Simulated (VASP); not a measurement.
Input of a VASP 6.6.1 run:

The input INCAR:

```
SYSTEM = DyMgF
  PREC = Accurate
  ENCUT = 600
  EDIFF = 1E-6
  ISMEAR = 0
  SIGMA = 0.2
  LREAL = .False.
  LASPH = .True.
  NELM = 200
  ALGO = Normal
  ISIF = 2
  LWAVE = .False.
  LCHARG = .False.
  GGA = PE
  NBANDS = 16
  GGA_COMPAT = .False.
  LMAXMIX = 6
```

Contents of KPOINTS:

```
regular mesh
0
Gamma
  6 6 3
  0 0 0
```

File POSCAR:

```
DyMgF
1.0
    3.0287315811      0.0000000000      0.0000000000
    0.0000000000      3.0287315811      0.0000000000
    0.0000000000      0.0000000000      7.6917349475
Dy Mg F
1 1 1
Direct
    0.5000000000      0.5000000000      0.9272231072
    0.5000000000      0.5000000000      0.3450740790
    0.0000000000      0.0000000000      0.4374512139
```

Potentials or basis: VASP PAW PBE potentials, release 64 (Dy_3, Mg, F), 4f in core.

Run with:

```console
$ cat potpaw_PBE.64/Dy_3/POTCAR potpaw_PBE.64/Mg/POTCAR potpaw_PBE.64/F/POTCAR > POTCAR
$ mpirun -np 1 vasp_std > vasp.out
```

Question: Predict the pressure.

Answer: 0.2 GPa.

Question: Predict the band gap on the k mesh.

Answer: Zero (bands 9 and 10 overlap by 1.41 eV).

Question: Estimate the largest force.

Answer: 0.064 eV/Å.

Stress tensor (GPa, compression positive):
```
0.12 0.00 0.00
0.00 0.12 0.00
0.00 0.00 0.37
```

Caveat: spin-orbit coupling is left out, which moves the levels of the heavy elements; the 4f electrons are frozen in the core, so they carry no moment and show no levels; the run has no spin polarisation. With open d or f shells a metallic result of PBE can be an artefact of self-interaction; +U or a hybrid may open a gap.

Cost: the PBE single point behind this (3 atoms in its input) took 11 s on one MPI rank of AMD EPYC 9R45 (Zen 5). The host was shared with other jobs, which can slow a run.
